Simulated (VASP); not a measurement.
Write the native input for VASP 6.6.1 that does the following.

```yaml
Task: single point
Functional: PBE
Potentials_or_basis: VASP PAW PBE potentials, release 64 (K_sv, Pr_3, I), 4f in core
Cutoff: 500 eV
k_mesh: 3 × 3 × 2
Occupations: gaussian, width 0.15 eV
Spin: no spin polarisation
Dipole_correction: no
Further_INCAR_settings: ALGO = Normal; EDIFF = 1e-06; NBANDS = 33
```

The structure of KPrI4 lies in POSCAR:

```
KPrI4
1.0
    6.1609816964      0.0000000000      0.0000000000
    0.0000000000      6.1609816964      0.0000000000
    0.0000000000      0.0000000000     10.1353444899
K Pr I
1 1 4
Direct
    0.5000000000      0.5000000000      0.5000000000
    0.0000000000      0.0000000000      0.0000000000
    0.5000000000      0.0000000000      0.0000000000
    0.0000000000      0.5000000000      0.0000000000
    0.0000000000      0.0000000000      0.3081946722
    0.0000000000      0.0000000000      0.6918053278
```

The cell was generated, and may not be a known phase.

One way to write it, as run:

INCAR

```
SYSTEM = KPrI4
ALGO = Normal ; EDIFF = 1E-6
ENCUT = 500 ; GGA = PE
GGA_COMPAT = .FALSE. ; ISIF = 2
ISMEAR = 0 ; LASPH = .TRUE.
LCHARG = .TRUE. ; LELF = .TRUE.
LMAXMIX = 6 ; LREAL = .FALSE.
LVHAR = .TRUE. ; LWAVE = .FALSE.
NBANDS = 33 ; NELM = 200
PREC = Accurate ; SIGMA = 0.15
```

KPOINTS

```
k-points
0
G
  3 3 2
  0 0 0
```

Potentials or basis: VASP PAW PBE potentials, release 64 (K_sv, Pr_3, I), 4f in core.

Run with:

```sh
$ cat potpaw_PBE.64/K_sv/POTCAR potpaw_PBE.64/Pr_3/POTCAR potpaw_PBE.64/I/POTCAR > POTCAR
$ mpirun -np 1 vasp_std > vasp.out
```

Results of the run:

```yaml
Pressure: 0.3 GPa
Band_gap_on_the_k_mesh: 2.03 eV
```

Caveat: spin-orbit coupling is left out, which moves the levels of the heavy elements; the 4f electrons are frozen in the core, so they carry no moment and show no levels.

Wall time 72 s on 1 thread of Intel(R) Xeon(R) 6975P-C (Granite Rapids), on a shared host, peak memory 0.48 GiB.
